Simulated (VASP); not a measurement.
Wanted: the native input for a VASP 6.6.1 run.

```
Task                   : single point
Functional             : PBE
Potentials or basis    : VASP PAW PBE potentials, release 64 (O, H, C)
Cutoff                 : 520 eV
k mesh                 : 1 × 1 × 1
Occupations            : fermi-dirac, width 0.05 eV
Spin                   : no spin polarisation
Dipole correction      : no
Further INCAR settings : ALGO = Normal; EDIFF = 1e-06; NBANDS = 48
```

The structure of H12CO8 lies in POSCAR:

```
H12CO8
1.0
    6.0495890000      0.0000000000      0.0000000000
    0.0000000000      6.0495890000      0.0000000000
    0.0000000000      0.0000000000      6.0495890000
O H C
8 12 1
Direct
    0.5384663322      0.3263196888      0.1431336906
    0.9961337869      0.9228560816      0.6056609796
    0.3444035620      0.7921860477      0.1618622356
    0.8324697760      0.4964138886      0.3787530029
    0.5718405002      0.5565997955      0.7577539565
    0.5995448616      0.1124539204      0.5124810958
   -0.0184971244      0.1913022521      1.0381366404
    0.1352819175      0.3897950753      0.7119161318
    0.4496007911      0.4107386469      0.2650923889
    0.4345419168      0.2276848890      0.0906342563
    0.8745387497      1.0080023618      0.5518556715
    0.9831081087      0.8103360410      0.4926946277
    0.1824421461      0.8169150003      0.0923864415
    0.4351039385      0.7369095653      0.0315062726
    0.7249583401      0.4744454541      0.5131753579
    0.8019222463      0.3936465767      0.2473887069
    0.6575157420      0.5621208317      0.9000446146
    0.4767431308      0.4308557160      0.7688125590
    0.4482618571      0.1714827239      0.4962816482
    0.6188850185     -0.0308450706      0.4519645880
    0.0523837239      0.2855069989      0.8606700389
```

The input as run:

INCAR

```
SYSTEM = H12CO8
ALGO = Normal
EDIFF = 1E-6
ENCUT = 520
GGA = PE
GGA_COMPAT = .False.
ISIF = 2
ISMEAR = -1
LASPH = .True.
LCHARG = .False.
LREAL = .False.
LWAVE = .False.
NBANDS = 48
NELM = 120
PREC = Accurate
SIGMA = 0.05
```

KPOINTS

```
k-points
0
Gamma
  1 1 1
  0 0 0
```

Potentials or basis: VASP PAW PBE potentials, release 64 (O, H, C).

Command:

```sh
$ cat potpaw_PBE.64/O/POTCAR potpaw_PBE.64/H/POTCAR potpaw_PBE.64/C/POTCAR > POTCAR
$ mpirun -np 1 vasp_gam > vasp.out
```

It gave:

```yaml
Pressure: -2.7 GPa
Largest_force: 7.447 eV/Å
```

Caveat: the k points lie up to 1.04 Å⁻¹ apart, too coarse for converged energies, forces and pressures; the atoms stand as in a frame of molecular dynamics.

Run time: 28 s on 1 thread of Intel Xeon 8481C, with other jobs on the host, peak memory 0.31 GiB.
